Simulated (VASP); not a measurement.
**Te2Mo: single point with PBE+D3(BJ)**

System: Te2Mo, a slab with vacuum.

```xyz
6
Lattice="3.5039 0.0000 0.0000 -1.7519 3.0345 0.0000 0.0000 0.0000 24.7677" Properties=species:S:1:pos:R:3 pbc="T T T"
Te    0.0000    2.0230    4.5000
Te    0.0000    2.0230    8.1339
Te    1.1680    2.0230   11.7839
Te    1.1680    2.0230   15.4177
Mo    1.7519    1.0115    6.3169
Mo   -0.5840    3.0345   13.6008
```

This cell differs from its parent crystal: layers slid over each other.

```json
{"Program": "VASP 6.6.1", "Task": "single point", "Functional": "PBE", "Dispersion": "D3(BJ)", "Potentials or basis": "VASP PAW PBE potentials, release 64 (Te, Mo_sv)", "Cutoff": "520 eV", "k mesh": "9 × 9 × 1", "Occupations": "gaussian, width 0.05 eV", "Spin": "no spin polarisation", "Dipole correction": "yes", "Further INCAR settings": "ALGO = Normal; EDIFF = 1e-06; NBANDS = 35"}
```

```
Largest force              : 0.063 eV/Å
Band gap on the k mesh     : 1.10 eV (least direct gap 1.16 eV)
Dispersion energy per atom : -0.459 eV
```

Forces on the atoms (eV/Å):
```
Te   0.002 -0.003 -0.001
Te  -0.060  0.012  0.012
Te   0.060 -0.012 -0.012
Te  -0.002  0.003  0.001
Mo  -0.026  0.013  0.001
Mo   0.026 -0.013 -0.001
```

Levels at points of the mesh, in eV from the valence-band top:
```csv
k point,band 22,band 23,band 24,band 25,band 26,band 27,band 28,band 29,band 30,band 31
"(0.00, 0.00, 0.00)",-0.85,-0.84,-0.84,-0.73,-0.16,3.14,3.14,3.20,3.20,3.42
```

It took 7.5 min on 1 thread of AMD EPYC 7R43 64-Core Processor (Zen 3) (shared host), peak memory 0.54 GiB.

Caveat: the cell differs from its parent crystal (layers slid over each other); spin-orbit coupling is left out, which moves the levels of the heavy elements.
